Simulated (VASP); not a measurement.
Input of a VASP 6.6.1 run:

File INCAR:

```
PREC = Accurate
ENCUT = 520
EDIFF = 1E-7
ISMEAR = 0
SIGMA = 0.05
LREAL = False
LASPH = True
NELM = 150
ALGO = Normal
ISIF = 2
LWAVE = False
LCHARG = True
ISPIN = 2
MAGMOM = 7 0
LORBIT = 11
LMAXMIX = 6
GGA = PE
LELF = True
LVHAR = True
NBANDS = 22
```

File KPOINTS:

```
Automatic mesh
0
Gamma
  6 6 6
```

The input POSCAR:

```
CmAs
1.0
    3.6794485134      0.0000000000      0.0000000000
    0.0000000000      3.6794485134      0.0000000000
    0.0000000000      0.0000000000      3.6794485134
Cm As
1 1
Direct
    0.0000000000      0.0000000000      0.0000000000
    0.5000000000      0.5000000000      0.5000000000
```

Potentials or basis: VASP PAW PBE potentials, release 64 (Cm, As).

The run is started by

```bash
$ cat potpaw_PBE.64/Cm/POTCAR potpaw_PBE.64/As/POTCAR > POTCAR
$ mpirun -np 1 vasp_std > vasp.out
```

Estimate the net moment.

6.97 μB per cell.

Estimate the site moments.

Cm +6.76; As -0.12 μB.

Caveat: the magnetic or orbital state may not be the lowest; the cell stands under tension.

Cost: the PBE single point behind this (2 atoms in its input) needed 40 s of wall time on one MPI rank of Intel Xeon 6975P-C (Granite Rapids). The host was shared with other jobs, which can slow a run.
